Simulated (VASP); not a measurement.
# CoH3 (Fm-3m) in VASP: a series of runs, part 2 of 2

VASP 6.6.1.

### 5 Relaxation of cell and atoms, PBE, collinear spin, ferromagnetic start

INCAR

```
SYSTEM = CoH3
PREC = Accurate ; ENCUT = 600
EDIFF = 1E-6 ; ISMEAR = 0
SIGMA = 0.1 ; LREAL = .False.
LASPH = .True. ; NELM = 150
ALGO = Normal ; ISIF = 3
LWAVE = .False. ; LCHARG = .False.
ISPIN = 2 ; MAGMOM = 3 0 0 0
LORBIT = 11 ; LMAXMIX = 4
GGA = PE ; IBRION = 2
NSW = 90 ; EDIFFG = -0.04
```

KPOINTS

```
Automatic mesh
0
Gamma
  6 6 6
  0 0 0
```

POSCAR

```
CoH3
1.0
    0.0000000000      2.4128523100      2.4128523100
    2.4128523100      0.0000000000      2.4128523100
    2.4128523100      2.4128523100      0.0000000000
Co H
1 3
Direct
    0.0000000000      0.0000000000      0.0000000000
    0.2500000000      0.2500000000      0.2500000000
    0.7500000000      0.7500000000      0.7500000000
    0.5000000000      0.5000000000      0.5000000000
```

Potentials or basis: VASP PAW PBE potentials, release 64 (Co, H).

Launch:

```console
cat potpaw_PBE.64/Co/POTCAR potpaw_PBE.64/H/POTCAR > POTCAR
mpirun -np 1 vasp_std > vasp.out
```

OUTCAR:

```text
SYSTEM = CoH3
   PREC = Accurate
   ENCUT = 600
   EDIFF = 1E-6
   ISMEAR = 0
   LREAL = .False.
   LASPH = .True.
   NELM = 150
   ISIF = 3
   ISPIN = 2
   LORBIT = 11
   GGA = PE
   IBRION = 2
   NSW = 90
   EDIFFG = -0.04

 ion  position               nearest neighbor table
   1  0.000  0.000  0.000-
   2  0.250  0.250  0.250-
   3  0.750  0.750  0.750-
   4  0.500  0.500  0.500-

  LATTYP: Found a face centered cubic cell.
 ALAT       =     4.8257046200

  Lattice vectors:

 A1 = (   0.0000000000,   2.4128523100,   2.4128523100)
 A2 = (   2.4128523100,   0.0000000000,   2.4128523100)
 A3 = (   2.4128523100,   2.4128523100,   0.0000000000)

Analysis of symmetry for initial positions (statically):
=====================================================================
 Subroutine PRICEL returns:
 Original cell was already a primitive cell.

 Routine SETGRP: Setting up the symmetry group for a
 face centered cubic supercell.

 Subroutine GETGRP returns: Found 48 space group operations
 (whereof 48 operations were pure point group operations)
 out of a pool of 48 trial point group operations.

The static configuration has the point symmetry O_h .

Analysis of symmetry for dynamics (positions and initial velocities):
=====================================================================
 Subroutine PRICEL returns:
[... 180 lines left out ...]
 k-point     1 :       0.0000    0.0000    0.0000
  band No.  band energies     occupation
      1      -6.5822      1.00000
      2       2.5588      1.00000
      3       2.5588      1.00000
      4       2.5588      1.00000
      5       3.0722      1.00000
      6       3.0722      1.00000
      7       4.9973      0.00000
      8       7.1901      0.00000
      9      15.5114      0.00000
     10      15.5114      0.00000
     11      15.5114      0.00000
[... 626 lines left out ...]
 number of electron      12.0000002 magnetization      -0.0000001

 number of electron      12.0000002 magnetization       0.0000000

 Free energy of the ion-electron system (eV)
  ---------------------------------------------------
  ext. energy  EPLUGINS =         0.00000000
  ---------------------------------------------------
  free energy    TOTEN  =       -15.28719948 eV

  energy without entropy =      -15.28719946  energy(sigma->0) =      -15.28719947

 E-fermi :   8.9832     XC(G=0): -12.7145

 val. band max:        8.6208339815   @ k =  -0.3333   0.3333   0.0000
 cond. band min:       9.3525282446   @ k =  -0.3333   0.3333   0.0000
 fundamental gap:      0.7316942631
 Fermi energy:         8.9832454683

 spin component 1

 k-point     1 :       0.0000    0.0000    0.0000
  band No.  band energies     occupation
      1      -6.0528      1.00000
      2       6.3303      1.00000
      3       6.3303      1.00000
      4       6.3303      1.00000
      5       7.3655      1.00000
      6       7.3655      1.00000
      7      10.2260      0.00000
      8      13.9471      0.00000
      9      23.3632      0.00000
     10      23.3632      0.00000
     11      23.3632      0.00000
[... 498 lines left out ...]
  FREE ENERGIE OF THE ION-ELECTRON SYSTEM (eV)
  ---------------------------------------------------
  free  energy   TOTEN  =       -15.2871994789 eV

  energy  without entropy=      -15.2871994605  energy(sigma->0) =      -15.28719947

 reached required accuracy - stopping structural energy minimisation

 total charge

# of ion       s       p       d       tot
------------------------------------------
    1        0.308   0.476   7.647   8.430
    2        0.501   0.032   0.000   0.534
    3        0.501   0.032   0.000   0.534
    4        0.401   0.028   0.000   0.428
--------------------------------------------------
tot          1.711   0.568   7.647   9.926

 magnetization (x)

# of ion       s       p       d       tot
------------------------------------------
    1        0.000   0.000  -0.000  -0.000
    2        0.000   0.000   0.000   0.000
    3        0.000   0.000   0.000   0.000
    4        0.000   0.000   0.000   0.000
--------------------------------------------------
tot          0.000   0.000  -0.000  -0.000
```

OSZICAR:

```text
N       E                     dE             d eps       ncg     rms          rms(c)
DAV:   1     0.389407832064E+02    0.38941E+02   -0.56761E+03   776   0.110E+03
[... 63 lines left out ...]
DAV:   1    -0.153269531406E+02   -0.42622E-01   -0.63899E-01   848   0.126E+01    0.167E+00
DAV:   2    -0.153187861830E+02    0.81670E-02   -0.82485E-01   880   0.119E+01    0.111E+00
DAV:   3    -0.152885292040E+02    0.30257E-01   -0.21503E-01   872   0.625E+00    0.306E-01
DAV:   4    -0.152871949145E+02    0.13343E-02   -0.19472E-03   976   0.435E-01    0.264E-02
DAV:   5    -0.152871968502E+02   -0.19357E-05   -0.36557E-05   904   0.680E-02    0.149E-02
DAV:   6    -0.152871993651E+02   -0.25149E-05   -0.73662E-07   488   0.108E-02    0.114E-03
DAV:   7    -0.152871994789E+02   -0.11384E-06   -0.69255E-08   384   0.255E-03
   5 F= -.15287199E+02 E0= -.15287199E+02  d E =-.153778E+01  mag=    -0.0000
```

CONTCAR:

```text
CoH3
   1.00000000000000
     0.0000000000000000    2.0826418652011141    2.0826418652011141
     2.0826418652011141   -0.0000000000000000    2.0826418652011141
     2.0826418652011141    2.0826418652011141   -0.0000000000000000
  Co              H
     1     3
Direct
     0.0000000000000000    0.0000000000000000    0.0000000000000000
     0.2500000000000000    0.2500000000000000    0.2500000000000000
     0.7500000000000000    0.7500000000000000    0.7500000000000000
     0.5000000000000000    0.5000000000000000    0.5000000000000000

  0.00000000E+00  0.00000000E+00  0.00000000E+00
  0.00000000E+00  0.00000000E+00  0.00000000E+00
  0.00000000E+00  0.00000000E+00  0.00000000E+00
  0.00000000E+00  0.00000000E+00  0.00000000E+00
```

Wall time 40 s (1 thread of Intel Xeon 6975P-C (Granite Rapids), shared host); peak memory 0.18 GiB.

What came out:

- Free energy: -15.2872 eV
- Relaxed volume: 4.52 Å³/atom
- Relaxed cell: a = 2.945 Å, b = 2.945 Å, c = 2.945 Å, α = 60.00°, β = 60.00°, γ = 60.00°
- Space group after relaxing (to 0.1 Å): Fm-3m (No. 225)
- Energy gained by relaxing: 384.4 meV/atom
- Ionic steps: 5
- Pressure after relaxing: -0.2 GPa
- Band gap on the k mesh: 0.73 eV
- Net moment: 0.00 μB per cell
- Valence electrons inside the program's atomic spheres: Co 8.43; H 0.53, 0.43 (each value once)

The path:
```
step  energy change (eV)  largest force (eV/Å)  pressure (GPa)  volume (Å³)
   1              0.0000                0.0000          -33.73        28.09
   2             -1.0941                0.0000          -26.51        22.50
   3             -1.5111                0.0000           -8.68        18.99
   4             -1.5349                0.0000            3.18        17.76
   5             -1.5378                0.0000           -0.18        18.07
```

Final structure:
```xyz
4
Lattice="0.0000 2.0826 2.0826 2.0826 0.0000 2.0826 2.0826 2.0826 0.0000" Properties=species:S:1:pos:R:3 pbc="T T T"
Co    0.0000    0.0000    0.0000
H     1.0413    1.0413    1.0413
H     3.1240    3.1240    3.1240
H     2.0826    2.0826    2.0826
```

Levels at points of the mesh, in eV from the valence-band top:
Spin up:
```tsv
k point	band 4	band 5	band 6	band 7	band 8	band 9
(0.00, 0.00, 0.00)	-2.29	-1.26	-1.26	1.61	5.33	14.74
(0.50, 0.00, 0.00)	-2.32	-0.79	-0.79	0.92	1.66	12.05
(0.50, 0.50, 0.00)	-0.74	-0.69	-0.69	1.70	4.88	5.56
```
Spin down:
```csv
k point,band 4,band 5,band 6,band 7,band 8,band 9
"(0.00, 0.00, 0.00)",-2.29,-1.26,-1.26,1.61,5.33,14.74
"(0.50, 0.00, 0.00)",-2.32,-0.79,-0.79,0.92,1.66,12.05
"(0.50, 0.50, 0.00)",-0.74,-0.69,-0.69,1.70,4.88,5.56
```

Caveat: the volume moved by over 15 % at a fixed basis, so the end points are rough; the moments typed at the start vanished in this run. A k mesh can miss the band edges.

### 6 Relaxation of cell and atoms, PBE

This run uses another cell than the first one, of 4.51 Å³/atom.

INCAR

```
SYSTEM = CoH3
PREC     = Accurate       ! precision mode
ENCUT    = 600            ! plane-wave cutoff, eV
EDIFF    = 1E-6           ! SCF threshold, eV
ISMEAR   = 0              ! smearing method
SIGMA    = 0.1            ! smearing width, eV
LREAL    = .False.        ! projectors in reciprocal space
LASPH    = .True.         ! aspherical terms in the spheres
NELM     = 100            ! most SCF steps
ALGO     = Normal         ! electronic algorithm
ISIF     = 3              ! what is computed and relaxed
LWAVE    = .False.        ! write WAVECAR
LCHARG   = .False.        ! write CHGCAR
GGA      = PE             ! functional
IBRION   = 2              ! ionic algorithm
NSW      = 100            ! ionic steps
EDIFFG   = -0.01          ! ionic threshold
```

KPOINTS

```
regular mesh
0
Gamma
  20 20 20
  0 0 0
```

POSCAR

```
CoH3
1.0
    0.0000000000      2.0823481189      2.0823481189
    2.0823481189      0.0000000000      2.0823481189
    2.0823481189      2.0823481189      0.0000000000
Co H
1 3
Direct
    0.0000000000      0.0000000000      0.0000000000
    0.2500000000      0.2500000000      0.2500000000
    0.7500000000      0.7500000000      0.7500000000
    0.5000000000      0.5000000000      0.5000000000
```

Potentials or basis: VASP PAW PBE potentials, release 64 (Co, H).

Launch:

```console
cat potpaw_PBE.64/Co/POTCAR potpaw_PBE.64/H/POTCAR > POTCAR
mpirun -np 1 vasp_std > vasp.out
```

It took 15 s on 1 thread of Intel Xeon 6975P-C (Granite Rapids), shared host; peak memory 0.19 GiB.

The run converged. Its results:

| Item | Value |
| --- | --- |
| Free energy | -15.2793 eV |
| Pressure after relaxing | -0.1 GPa |
| Band gap on the k mesh | zero (bands 6 and 7 overlap by 0.19 eV) |

Final structure:
```yaml
crystal:
  lattice:
    - [0.00000, 2.08235, 2.08235]
    - [2.08235, 0.00000, 2.08235]
    - [2.08235, 2.08235, 0.00000]
  atoms:
    - { symbol: Co, position: [0.00000, 0.00000, 0.00000] }
    - { symbol: H, position: [0.25000, 0.25000, 0.25000] }
    - { symbol: H, position: [0.75000, 0.75000, 0.75000] }
    - { symbol: H, position: [0.50000, 0.50000, 0.50000] }
```

Levels at points of the mesh, in eV from the Fermi level:
| k point | band 3 | band 4 | band 5 | band 6 | band 7 | band 8 | band 9 | band 10 |
| --- | --- | --- | --- | --- | --- | --- | --- | --- |
| (0.00, 0.00, 0.00) | -2.75 | -2.75 | -1.72 | -1.72 | 1.15 | 4.86 | 14.28 | 14.28 |
| (0.50, 0.00, 0.00) | -2.78 | -2.78 | -1.25 | -1.25 | 0.46 | 1.20 | 11.59 | 12.30 |
| (0.50, 0.50, 0.00) | -6.94 | -1.20 | -1.15 | -1.15 | 1.24 | 4.42 | 5.10 | 5.10 |

Caveat: the relaxation stopped at its first step, so nothing moved; the run has no spin polarisation. Spin polarisation is off, so any magnetic state and its effect on volume and gap are missing.

### 7 Overview

| task | cell | k mesh | cutoff (eV) | smearing | gap on the mesh (eV) | pressure (GPa) |
| --- | --- | --- | --- | --- | --- | --- |
| relaxation of cell and atoms | relaxed from a = 2.945 Å, angles 60.0°, 4 atoms | 12 × 12 × 12 | 600 | gaussian 0.02 eV | none | -0.2 |
| single point | a = 2.945 Å, angles 60.0°, 4 atoms | 20 × 20 × 20 | 520 | gaussian 0.1 eV | none | -0.2 |
| relaxation of cell and atoms | relaxed from a = 2.945 Å, angles 60.0°, 4 atoms | 20 × 20 × 20 | 600 | gaussian 0.1 eV | none | -0.1 |

Alike in all rows: level PBE; potentials or basis VASP PAW PBE potentials, release 64 (Co, H); no spin polarisation.

Caveats: the run has no spin polarisation; the relaxation stopped at its first step, so nothing moved (at least some runs).

Absolute energies hang on the potentials; compare differences alone.

The gap in the log of VASP goes by the Fermi energy; the results here count the filled bands.